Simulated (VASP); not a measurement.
# Cr (P6/mmm) in VASP: single point with LDA

Aim: the single point of Cr with LDA.

All numbers are computed with VASP 6.6.1; they aren't measurements. Logs are shortened: lines on timing, memory, paths and dates and some standing lists are left out, and cuts for length are marked.

## 1. The cell of the first run

Symmetry: P6/mmm, No. 191, hexagonal system. The conventional cell has a = 2.177 Å, b = 2.177 Å, c = 1.928 Å, α = 90.00°, β = 90.00°, γ = 120.00°. Cr (site symmetry 6/mmm) has 8 Cr at 1.93 to 2.18 Å within 2.6 Å.

This isn't the form of Cr at room conditions, which is bcc.

## 2. Single point, LDA, collinear spin, ferromagnetic start

Contents of INCAR:

```
SYSTEM = Cr
ALGO     = Normal         ! electronic algorithm
EDIFF    = 1E-6           ! SCF threshold, eV
ENCUT    = 700            ! plane-wave cutoff, eV
GGA      = CA             ! functional
GGA_COMPAT= .FALSE.      
ISIF     = 2              ! what is computed and relaxed
ISMEAR   = -1             ! smearing method
ISPIN    = 2              ! spin polarisation
LASPH    = .TRUE.         ! aspherical terms in the spheres
LCHARG   = .FALSE.        ! write CHGCAR
LMAXMIX  = 4              ! l up to which the mixer works
LORBIT   = 11             ! projections on sites
LREAL    = .FALSE.        ! projectors in reciprocal space
LWAVE    = .FALSE.        ! write WAVECAR
MAGMOM   = 2              ! initial moments
NBANDS   = 17             ! bands
NELM     = 200            ! most SCF steps
PREC     = Accurate       ! precision mode
SIGMA    = 0.1            ! smearing width, eV
```

Contents of KPOINTS:

```
k-points
0
G
  20 20 19
  0 0 0
```

Contents of POSCAR:

```
Cr
1.0
    2.1765406835      0.0000000000      0.0000000000
   -1.0882703418      1.8849395243      0.0000000000
    0.0000000000      0.0000000000      1.9277370622
Cr
1
Direct
    0.0000000000      0.0000000000      0.0000000000
```

Potentials or basis: VASP PAW LDA potentials, release 64 (Cr_sv).

Run with:

```
cat potpaw_LDA.64/Cr_sv/POTCAR > POTCAR
mpirun -np 1 vasp_std > vasp.out
```

OUTCAR:

```text
SYSTEM = Cr
   EDIFF = 1E-6
   ENCUT = 700
   GGA = CA
   ISIF = 2
   ISMEAR = -1
   ISPIN = 2
   LASPH = .TRUE.
   LORBIT = 11
   LREAL = .FALSE.
   NELM = 200
   PREC = Accurate

 ion  position               nearest neighbor table
   1  0.000  0.000  0.000-

  LATTYP: Found a hexagonal cell.
 ALAT       =     2.1765406835
 C/A-ratio  =     0.8856885042

  Lattice vectors:

 A1 = (   2.1765406835,   0.0000000000,   0.0000000000)
 A2 = (  -1.0882703418,   1.8849395243,   0.0000000000)
 A3 = (   0.0000000000,   0.0000000000,   1.9277370622)

Analysis of symmetry for initial positions (statically):
=====================================================================
 Subroutine PRICEL returns:
 Original cell was already a primitive cell.

 Routine SETGRP: Setting up the symmetry group for a
 hexagonal supercell.

 Subroutine GETGRP returns: Found 24 space group operations
 (whereof 24 operations were pure point group operations)
 out of a pool of 24 trial point group operations.

The static configuration has the point symmetry D_6h.

Analysis of symmetry for dynamics (positions and initial velocities):
=====================================================================
 Subroutine PRICEL returns:
 Original cell was already a primitive cell.

 Routine SETGRP: Setting up the symmetry group for a
 hexagonal supercell.

 Subroutine GETGRP returns: Found 24 space group operations
 (whereof 24 operations were pure point group operations)
 out of a pool of 24 trial point group operations.

The dynamic configuration has the point symmetry D_6h.

Analysis of structural, dynamic, and magnetic symmetry:
=====================================================================
 Subroutine PRICEL returns:
 Original cell was already a primitive cell.

 Routine SETGRP: Setting up the symmetry group for a
 hexagonal supercell.

 Subroutine GETGRP returns: Found 24 space group operations
 (whereof 24 operations were pure point group operations)
 out of a pool of 24 trial point group operations.

The overall configuration has the point symmetry D_6h.

 Subroutine INISYM returns: Found 24 space group operations
 (whereof 24 operations are pure point group operations),
 and found     1 'primitive' translations

[... 100 lines left out ...]
   POTIM  = 0.5000    time-step for ionic-motion
   TEBEG  =    0.0;   TEEND  =   0.0 temperature during run
   PSTRESS=    0.0 pullay stress
   NELECT =      14.0000    total number of electrons
   NUPDOWN=      -1.0000    fix difference up-down
   EMIN   =  10.00;   EMAX   =-10.00  energy-range for DOS
   EFERMI =   0.00;   METHOD = LEGACY
   ISMEAR =    -1;   SIGMA  =   0.10  broadening in eV -4-tet -1-fermi 0-gaus
   EFERMI_NEDOS =   21; number of points for ismear=-14 and -15
   IALGO  =     38    algorithm
   IMIX   =      4    mixing-type and parameters
     AMIX     =   0.40;   BMIX     =  1.00
     AMIX_MAG =   1.60;   BMIX_MAG =  1.00
  volume/ion in A,a.u.               =       7.91        53.37
  Fermi-wavevector in a.u.,A,eV,Ry     =   1.980372  3.742361 53.360341  3.921874
  Thomas-Fermi vector in A             =   3.000733
   LORBIT       =     11    0 simple, 1 ext, 2 COOP (PROOUT), +10 PAW based schemes
   GGA     = CA    functional components
   LHFCALC =     F    Hartree Fock is set to
   AEXX    =    0.0000 exact exchange contribution
   IVDW    =     0    specifies the selected vdW correction
   LEPSILON=     F    determine dielectric tensor
   LRPA    =     F    only Hartree local field effects (RPA)
 spin polarized calculation
  energy-cutoff  :      700.00
  volume of cell :        7.91
 maximum number of plane-waves:       344
 NGX is ok and might be reduce to    20

 number of electron      14.0000001 magnetization      -0.0002805

 number of electron      14.0000001 magnetization       0.0000267

 Free energy of the ion-electron system (eV)
  ---------------------------------------------------
  ext. energy  EPLUGINS =         0.00000000
  ---------------------------------------------------
  free energy    TOTEN  =        -8.38696501 eV

  energy without entropy =       -8.35955088  energy(sigma->0) =       -8.37325794

 E-fermi :  21.1068     XC(G=0): -16.3477

 val. band max:       21.0980366073   @ k =   0.4000   0.0500   0.3158
 cond. band min:      21.1085869897   @ k =   0.3500   0.1500   0.2632
 fundamental gap:      0.0105503825
 Fermi energy:        21.1068231819

 spin component 1

 k-point     1 :       0.0000    0.0000    0.0000
  band No.  band energies     occupation
      1     -50.5394      1.00000
      2     -20.3355      1.00000
      3     -20.3355      1.00000
      4     -19.5378      1.00000
      5      12.6835      1.00000
      6      15.5775      1.00000
[... 459 lines left out ...]
      6      16.7157      1.00000
[... 9 lines left out ...]
     16      63.3207      0.00000
     17      66.7134      0.00000

 [... further k-points ...]

 spin component 2

 k-point     1 :       0.0000    0.0000    0.0000
  band No.  band energies     occupation
      1     -50.5392      1.00000
      2     -20.3354      1.00000
      3     -20.3354      1.00000
      4     -19.5377      1.00000
      5      12.6839      1.00000
      6      15.5774      1.00000
[... 459 lines left out ...]
      6      16.7156      1.00000
[... 9 lines left out ...]
     16      63.3206      0.00000
     17      66.7135      0.00000

 [... further k-points ...]

------------------------ aborting loop because EDIFF is reached ----------------------------------------

  FORCE on cell =-STRESS in cart. coord.  units (eV):
  Direction    XX          YY          ZZ          XY          YZ          ZX
  --------------------------------------------------------------------------------------
  -------------------------------------------------------------------------------------
  Total        9.4235256      9.4235256      9.4907536     -0.0000000      0.0000000      0.0000000
  in kB     1909.0266460   1909.0266461   1922.6457521     -0.0000001      0.0000000      0.0000000
  external PRESSURE =    1913.5663481 kB  Pullay stress =       0.0000000 kB

 VOLUME and BASIS-vectors are now :
 -----------------------------------------------------------------------------
  energy-cutoff  :      700.00
  volume of cell :        7.91
      direct lattice vectors                 reciprocal lattice vectors
     2.176540683  0.000000000  0.000000000     0.459444663  0.265260500  0.000000000
    -1.088270342  1.884939524  0.000000000     0.000000000  0.530520999  0.000000000
     0.000000000  0.000000000  1.927737062     0.000000000  0.000000000  0.518742945

 POSITION                                       TOTAL-FORCE (eV/Angst)
 -----------------------------------------------------------------------------------
      0.00000      0.00000      0.00000         0.000000      0.000000      0.000000
 -----------------------------------------------------------------------------------
    total drift:                               -0.000000      0.000000     -0.000000

  FREE ENERGIE OF THE ION-ELECTRON SYSTEM (eV)
  ---------------------------------------------------
  free  energy   TOTEN  =        -8.3869650081 eV

  energy  without entropy=       -8.3595508751  energy(sigma->0) =       -8.37325794

 total charge

# of ion       s       p       d       tot
------------------------------------------
    1        2.280   6.060   4.202  12.542

 magnetization (x)

# of ion       s       p       d       tot
------------------------------------------
    1        0.000  -0.000  -0.000  -0.000
```

OSZICAR:

```text
N       E                     dE             d eps       ncg     rms          rms(c)
DAV:   1     0.170920572079E+03    0.17092E+03   -0.86026E+03 36337   0.162E+03
DAV:   2    -0.152867142706E+01   -0.17245E+03   -0.15838E+03 30616   0.408E+02
DAV:   3    -0.781026447237E+01   -0.62816E+01   -0.61735E+01 39632   0.942E+01
DAV:   4    -0.819981326588E+01   -0.38955E+00   -0.38677E+00 45587   0.160E+01
DAV:   5    -0.820503777581E+01   -0.52245E-02   -0.52237E-02 40610   0.189E+00    0.272E+01
DAV:   6    -0.832612714431E+01   -0.12109E+00   -0.55189E-01 38497   0.288E+01    0.732E+00
DAV:   7    -0.836026658557E+01   -0.34139E-01   -0.55688E-02 49240   0.285E+00    0.462E+00
DAV:   8    -0.837642079814E+01   -0.16154E-01   -0.96770E-03 53352   0.102E+00    0.200E+00
DAV:   9    -0.838703188953E+01   -0.10611E-01   -0.21506E-02 48169   0.154E+00    0.322E-01
DAV:  10    -0.838708764128E+01   -0.55752E-04   -0.11152E-03 36363   0.413E-01    0.163E-01
DAV:  11    -0.838698238497E+01    0.10526E-03   -0.12058E-04 50188   0.170E-01    0.608E-02
DAV:  12    -0.838696529418E+01    0.17091E-04   -0.22776E-05 52040   0.490E-02    0.165E-02
DAV:  13    -0.838696500807E+01    0.28611E-06   -0.35413E-06 35285   0.149E-02
   1 F= -.83869650E+01 E0= -.83732579E+01  d E =-.274141E-01  mag=     0.0000
```

stdout:

```text
POSCAR found type information on POSCAR Cr
 POSCAR found :  1 types and       1 ions
 scaLAPACK will be used
 LDA part: xc-table for (Slater(with rela. corr.)+CA(PZ))
 , standard interpolation
 POSCAR, INCAR and KPOINTS ok, starting setup
 FFT: planning ... GRIDC
 FFT: planning ... GRID_SOFT
 FFT: planning ... GRID
 WAVECAR not read
 entering main loop
```

Run time: 1.8 min. Hardware: 1 thread of Intel Xeon Platinum 8488C (Sapphire Rapids), shared host; peak memory 0.23 GiB.

What came out:

* Free energy: -8.3870 eV
* Pressure: 191.4 GPa
* Band gap on the k mesh: zero (filled and empty bands overlap)
* Net moment: 0.00 μB per cell
* Valence electrons inside the program's atomic spheres: Cr 12.54

Levels at points of the mesh, in eV from the Fermi level:
Spin up:
```tsv
k point	band 3	band 4	band 5	band 6	band 7	band 8	band 9	band 10	band 11	band 12
(0.00, 0.00, 0.00)	-41.44	-40.64	-8.42	-5.53	-1.32	-1.32	4.84	4.84	21.46	28.91
(0.50, 0.00, 0.00)	-42.09	-40.34	-6.69	-3.67	1.74	1.94	4.25	4.56	14.05	21.83
```
Spin down:
| k point | band 3 | band 4 | band 5 | band 6 | band 7 | band 8 | band 9 | band 10 | band 11 | band 12 |
| --- | --- | --- | --- | --- | --- | --- | --- | --- | --- | --- |
| (0.00, 0.00, 0.00) | -41.44 | -40.64 | -8.42 | -5.53 | -1.32 | -1.32 | 4.84 | 4.84 | 21.46 | 28.91 |
| (0.50, 0.00, 0.00) | -42.09 | -40.34 | -6.69 | -3.67 | 1.74 | 1.94 | 4.25 | 4.56 | 14.05 | 21.83 |

Caveat: atoms lie so close that the PAW spheres overlap strongly, which falsifies energies and pressures; the cell stands under pressure; the moments typed at the start vanished in this run.
